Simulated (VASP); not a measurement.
# B (P6/mmm) in VASP: a series of runs

B is run at these levels: PBE; tasks: single point.

Program: VASP 6.6.1. These are calculated values, not measurements. Logs are shortened: lines on timing, memory, paths and dates and some standing lists are left out, and cuts for length are marked.

**1. The cell of the first run**

Symmetry: P6/mmm, No. 191, hexagonal system. The conventional cell has a = 2.863 Å, b = 2.863 Å, c = 2.826 Å, α = 90.00°, β = 90.00°, γ = 120.00°. Within 2.9 Å of B (site symmetry 6/mmm) lie 20 B at 2.17 to 2.86 Å. Within 2.2 Å of B (site symmetry -6m2) lie 9 B at 1.65 to 2.17 Å.

This isn't the form of B at room conditions, which is rhombohedral.

**2. Single point, PBE (6.69 Å³/atom)**

Contents of INCAR:

```
PREC = Accurate
ENCUT = 500
EDIFF = 1E-6
ISMEAR = -1
SIGMA = 0.1
LREAL = False
LASPH = True
NELM = 120
ALGO = Normal
ISIF = 2
LWAVE = False
LCHARG = True
GGA = PE
LELF = True
LVHAR = True
NBANDS = 12
GGA_COMPAT = False
```

Contents of KPOINTS:

```
regular mesh
0
Gamma
  14 14 13
```

Contents of POSCAR:

```
B
1.0
    2.8628080478      0.0000000000      0.0000000000
   -1.4314040239      2.4792644955      0.0000000000
    0.0000000000      0.0000000000      2.8258455329
B
3
Direct
    0.0000000000      0.0000000000      0.0000000000
    0.3333333333      0.6666666667      0.5000000000
    0.6666666667      0.3333333333      0.5000000000
```

Potentials or basis: VASP PAW PBE potentials, release 64 (B).

Command:

```console
cat potpaw_PBE.64/B/POTCAR > POTCAR
mpirun -np 1 vasp_std > vasp.out
```

OUTCAR:

```text
PREC = Accurate
   ENCUT = 500
   EDIFF = 1E-6
   ISMEAR = -1
   LREAL = False
   LASPH = True
   NELM = 120
   ISIF = 2
   GGA = PE

 ion  position               nearest neighbor table
   1  0.000  0.000  0.000-
   2  0.333  0.667  0.500-   3 1.65   3 1.65   3 1.65
   3  0.667  0.333  0.500-   2 1.65   2 1.65   2 1.65

  LATTYP: Found a hexagonal cell.
 ALAT       =     2.8628080478
 C/A-ratio  =     0.9870887205

  Lattice vectors:

 A1 = (   2.8628080478,   0.0000000000,   0.0000000000)
 A2 = (  -1.4314040239,   2.4792644955,   0.0000000000)
 A3 = (   0.0000000000,   0.0000000000,   2.8258455329)

Analysis of symmetry for initial positions (statically):
=====================================================================
 Subroutine PRICEL returns:
 Original cell was already a primitive cell.

 Routine SETGRP: Setting up the symmetry group for a
 hexagonal supercell.

 Subroutine GETGRP returns: Found 24 space group operations
 (whereof 24 operations were pure point group operations)
 out of a pool of 24 trial point group operations.

The static configuration has the point symmetry D_6h.

Analysis of symmetry for dynamics (positions and initial velocities):
=====================================================================
 Subroutine PRICEL returns:
 Original cell was already a primitive cell.

 Routine SETGRP: Setting up the symmetry group for a
 hexagonal supercell.

 Subroutine GETGRP returns: Found 24 space group operations
 (whereof 24 operations were pure point group operations)
 out of a pool of 24 trial point group operations.

The dynamic configuration has the point symmetry D_6h.

 Subroutine INISYM returns: Found 24 space group operations
 (whereof 24 operations are pure point group operations),
 and found     1 'primitive' translations

----------------------------------------------------------------------------------------

                                     Primitive cell

  volume of cell :      20.0569

  direct lattice vectors                    reciprocal lattice vectors
     2.862808048  0.000000000  0.000000000     0.349307387  0.201672714  0.000000000
    -1.431404024  2.479264495  0.000000000     0.000000000  0.403345428  0.000000000
     0.000000000  0.000000000  2.825845533     0.000000000  0.000000000  0.353876384

  length of vectors
     2.862808048  2.862808048  2.825845533     0.403345428  0.403345428  0.353876384

  position of ions in fractional coordinates (direct lattice)
     0.000000000  0.000000000  0.000000000
     0.333333333  0.666666667  0.500000000
     0.666666667  0.333333333  0.500000000

  ion indices of the primitive-cell ions
   primitive index   ion index
                 1           1
                 2           2
                 3           3

----------------------------------------------------------------------------------------

 KPOINTS: regular mesh

Automatic generation of k-mesh.
 Grid dimensions read from file:
 generate k-points for:   14   14   13

 Generating k-lattice:

  Cartesian coordinates                     Fractional coordinates (reciprocal lattice)
     0.024950528  0.014405194  0.000000000     0.071428571  0.000000000  0.000000000
     0.000000000  0.028810388  0.000000000     0.000000000  0.071428571  0.000000000
     0.000000000  0.000000000  0.027221260     0.000000000  0.000000000  0.076923077

  Length of vectors
     0.028810388  0.028810388  0.027221260

  Shift w.r.t. Gamma in fractional coordinates (k-lattice)
     0.000000000  0.000000000  0.000000000

 Subroutine IBZKPT returns following result:
 ===========================================

 Found    168 irreducible k-points:

 Following reciprocal coordinates:
            Coordinates               Weight
  0.000000  0.000000  0.000000      1.000000
  0.071429  0.000000  0.000000      6.000000
  0.142857  0.000000  0.000000      6.000000
  0.214286  0.000000  0.000000      6.000000
  0.285714 -0.000000  0.000000      6.000000
  0.357143  0.000000  0.000000      6.000000
[... 16 lines left out ...]
  0.285714  0.285714  0.000000      6.000000
  0.357143  0.285714  0.000000      6.000000
 [... further k-points ...]
   k-points           NKPTS =    168   k-points in BZ     NKDIM =    168   number of bands    NBANDS=     12
   number of dos      NEDOS =    301   number of ions     NIONS =      3
   total plane-waves  NPLWV =  13824
   dimension x,y,z NGX =    24 NGY =   24 NGZ =   24
   dimension x,y,z NGXF=    48 NGYF=   48 NGZF=   48
   ions per type =               3
   NGX,Y,Z   is equivalent  to a cutoff of  13.94, 13.94, 14.12 a.u.
   NGXF,Y,Z  is equivalent  to a cutoff of  27.87, 27.87, 28.24 a.u.
 SYSTEM =  unknown system
   PREC   = accura    normal or accurate (medium, high low for compatibility)
   ISTART =      0    job   : 0-new  1-cont  2-samecut
   ICHARG =      2    charge: 1-file 2-atom 10-const
   ISPIN  =      1    spin polarized calculation?
   LNONCOLLINEAR =      F non collinear calculations
   LSORBIT =      F    spin-orbit coupling
   LASPH  =      T    aspherical Exc in radial PAW
   ENCUT  =  500.0 eV  36.75 Ry    6.06 a.u.   5.22  5.22  5.15*2*pi/ulx,y,z
   NELM   =    120;   NELMIN=  2; NELMDL= -5     # of ELM steps
   EDIFF  = 0.1E-05   stopping-criterion for ELM
   LREAL  =      F    real-space projection
   EDIFFG = 0.1E-04   stopping-criterion for IOM
   NSW    =      0    number of steps for IOM
   IBRION =     -1    ionic relax: 0-MD 1-quasi-New 2-CG
   NFREE  =      0    steps in history (QN), initial steepest desc. (CG)
   ISIF   =      2    stress and relaxation
   ISYM   =      2    0-nonsym 1-usesym 2-fastsym
   POTIM  = 0.5000    time-step for ionic-motion
   TEBEG  =    0.0;   TEEND  =   0.0 temperature during run
   PSTRESS=    0.0 pullay stress
   NELECT =       9.0000    total number of electrons
   NUPDOWN=      -1.0000    fix difference up-down
   EMIN   =  10.00;   EMAX   =-10.00  energy-range for DOS
   EFERMI =   0.00;   METHOD = LEGACY
   ISMEAR =    -1;   SIGMA  =   0.10  broadening in eV -4-tet -1-fermi 0-gaus
   EFERMI_NEDOS =   21; number of points for ismear=-14 and -15
   IALGO  =     38    algorithm
   IMIX   =      4    mixing-type and parameters
     AMIX     =   0.40;   BMIX     =  1.00
     AMIX_MAG =   1.60;   BMIX_MAG =  1.00
  volume/ion in A,a.u.               =       6.69        45.12
  Fermi-wavevector in a.u.,A,eV,Ry     =   1.253337  2.368463 21.372758  1.570853
  Thomas-Fermi vector in A             =   2.387195
   LORBIT       =      0    0 simple, 1 ext, 2 COOP (PROOUT), +10 PAW based schemes
   GGA     = PE    functional components
   LHFCALC =     F    Hartree Fock is set to
   AEXX    =    0.0000 exact exchange contribution
   IVDW    =     0    specifies the selected vdW correction
   LEPSILON=     F    determine dielectric tensor
   LRPA    =     F    only Hartree local field effects (RPA)
 non-spin polarized calculation
  energy-cutoff  :      500.00
  volume of cell :       20.06
 maximum number of plane-waves:       529
 NGX is ok and might be reduce to    24
   NGX = 11   NGY = 11   NGZ = 11

 number of electron       9.0000000 magnetization

 Free energy of the ion-electron system (eV)
  ---------------------------------------------------
  ext. energy  EPLUGINS =         0.00000000
  ---------------------------------------------------
  free energy    TOTEN  =       -17.05430575 eV

  energy without entropy =      -17.03951500  energy(sigma->0) =      -17.04691037

 E-fermi :   8.1303     XC(G=0): -12.3358

 val. band max:        8.1044609117   @ k =   0.2857   0.2143   0.0000
 cond. band min:       8.1324107383   @ k =   0.2857   0.2143   0.2308
 fundamental gap:      0.0279498266
 Fermi energy:         8.1302922344

 k-point     1 :       0.0000    0.0000    0.0000
  band No.  band energies     occupation
      1      -8.7963      2.00000
      2       3.8830      2.00000
      3       7.0792      1.99995
      4       7.0792      1.99995
      5       9.0225      0.00027
      6       9.0225      0.00027
      7      10.3288      0.00000
      8      17.6995      0.00000
      9      17.7080      0.00000
     10      19.0439      0.00000
     11      20.4251      0.00000
     12      21.9112      0.00000

 k-point     2 :       0.0714    0.0000    0.0000
  band No.  band energies     occupation
      1      -8.6978      2.00000
      2       3.9991      2.00000
      3       6.1535      2.00000
      4       6.3976      2.00000
      5       9.4498      0.00000
      6       9.8365      0.00000
      7      10.3959      0.00000
      8      17.8455      0.00000
      9      18.1187      0.00000
     10      18.7693      0.00000
     11      20.0942      0.00000
     12      21.8319      0.00000

 k-point     3 :       0.1429    0.0000    0.0000
  band No.  band energies     occupation
      1      -8.4025      2.00000
      2       4.3469      2.00000
      3       4.4446      2.00000
      4       5.3534      2.00000
      5       9.8169      0.00000
      6      10.6137      0.00000
      7      11.2464      0.00000
      8      17.9376      0.00000
      9      18.0179      0.00000
     10      19.0806      0.00000
     11      19.2795      0.00000
     12      21.6709      0.00000
[... 286 lines left out ...]
 k-point    23 :       0.2857    0.2857    0.0000
  band No.  band energies     occupation
      1      -4.1405      2.00000
      2      -1.6075      2.00000
      3      -1.4291      2.00000
      4       9.3086      0.00002
      5      12.0181      0.00000
      6      12.1021      0.00000
      7      12.6296      0.00000
      8      13.4874      0.00000
      9      14.2697      0.00000
     10      17.5483      0.00000
     11      19.3141      0.00000
     12      24.5018      0.00000

 k-point    24 :       0.3571    0.2857    0.0000
  band No.  band energies     occupation
      1      -3.0550      2.00000
      2      -2.7683      2.00000
      3      -1.6044      2.00000
      4      10.4455      0.00000
      5      11.0136      0.00000
      6      12.1548      0.00000
      7      12.3143      0.00000
      8      13.6762      0.00000
      9      14.0921      0.00000
     10      17.9511      0.00000
     11      19.7578      0.00000
     12      23.1689      0.00000

 [... further k-points ...]

------------------------ aborting loop because EDIFF is reached ----------------------------------------

  FORCE on cell =-STRESS in cart. coord.  units (eV):
  Direction    XX          YY          ZZ          XY          YZ          ZX
  --------------------------------------------------------------------------------------
  -------------------------------------------------------------------------------------
  Total        0.0272196      0.0272196     -0.0315484      0.0000000     -0.0000000      0.0000000
  in kB        2.1743450      2.1743450     -2.5201355      0.0000000     -0.0000000      0.0000000
  external PRESSURE =       0.6095182 kB  Pullay stress =       0.0000000 kB

 VOLUME and BASIS-vectors are now :
 -----------------------------------------------------------------------------
  energy-cutoff  :      500.00
  volume of cell :       20.06
      direct lattice vectors                 reciprocal lattice vectors
     2.862808048  0.000000000  0.000000000     0.349307387  0.201672714  0.000000000
    -1.431404024  2.479264495  0.000000000     0.000000000  0.403345428  0.000000000
     0.000000000  0.000000000  2.825845533     0.000000000  0.000000000  0.353876384

 POSITION                                       TOTAL-FORCE (eV/Angst)
 -----------------------------------------------------------------------------------
      0.00000      0.00000      0.00000         0.000000      0.000000      0.000000
     -0.00000      1.65284      1.41292         0.000000     -0.000000      0.000000
      1.43140      0.82642      1.41292        -0.000000      0.000000     -0.000000
 -----------------------------------------------------------------------------------
    total drift:                                0.000000     -0.000000      0.000000

  FREE ENERGIE OF THE ION-ELECTRON SYSTEM (eV)
  ---------------------------------------------------
  free  energy   TOTEN  =       -17.0543057453 eV

  energy  without entropy=      -17.0395150011  energy(sigma->0) =      -17.04691037
```

It took 24 s on 1 thread of Intel Xeon 8481C, shared host; peak memory 0.15 GiB.

Results:

```
Free energy            : -17.0543 eV
Pressure               : 0.1 GPa
Band gap on the k mesh : zero (an odd number of electrons rules out a gap without spin polarisation)
```

Stress tensor (GPa, compression positive):
```
 0.22  0.00  0.00
 0.00  0.22  0.00
 0.00  0.00 -0.25
```

Caveat: an odd number of electrons without spin polarisation forces a metal; a magnetic or distorted state may lie lower.

(Part 1 of 2 ends here.)

The gap in the log of VASP goes by the Fermi energy; the results here count the filled bands.